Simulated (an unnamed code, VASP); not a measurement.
## Two plane-wave programs on SnSe2

```
Sn Se
1.0
     3.82810    0.00000    0.00000
    -1.91405    3.25023    0.00000
     0.00000    0.00000   32.00000
Sn Se
1 2
Direct
  0.99928 0.99855 0.50000
  0.33369 0.66739 0.55373
  0.33369 0.66739 0.44627
```

Change from the starting cell: strain along x +0.020, atoms relaxed.

Alike in both runs: functional PBE; dispersion D3(BJ); k mesh 12 × 12 × 1; occupations gaussian, width 0.1 eV; no spin polarisation.

The unnamed code relaxed the structure, and its values are those at the end. VASP's run is a single point on that final structure, the one shown.

|  | VASP | unnamed code |
| --- | --- | --- |
| version | VASP 6.6.1 | unnamed code |
| potentials or method | VASP PAW PBE potentials, release 64 (Sn_d, Se), cutoff 400 eV | scalar-relativistic, plane waves, PAW |
| valence electrons in the cell | 26 | 46 |

The unnamed code gave:

```
gap on the k mesh at the Fermi level (eV) : none
rms of the force components (eV/Å)        : 0.000
```

Problem. Which values does VASP return?

Solution. gap on the k mesh at the Fermi level (eV): none; rms of the force components (eV/Å): 0.007.

A gap of «none» marks a metal or a gap that the smearing closes. VASP's potentials hold 26 valence electrons a cell and the unnamed code's 46, so a difference there can come from the potentials and not from the codes. The unnamed code's warnings: stress scf threshold loose.

Cost of the runs:

|  | unnamed code | VASP |
| --- | --- | --- |
| wall time | 131 s | not given |
| run on | 1 thread | 1 core |
| processor | AMD EPYC 7R13 (Zen 3) | AMD EPYC 9R45 (Zen 5) |
| launch command | `dft run input.yaml --threads 1 --pin off --max-ram 2560MiB --backend cpu --events-out ev --progress --plain --runs-dir out` | `mpirun -np 1 vasp_std > vasp.out` |

Each time is that of a single run on a host shared with other jobs, which can slow it. The unnamed code's time covers its whole relaxation, of 4 steps. The unnamed code was a development build. These times show the scale of the cost.
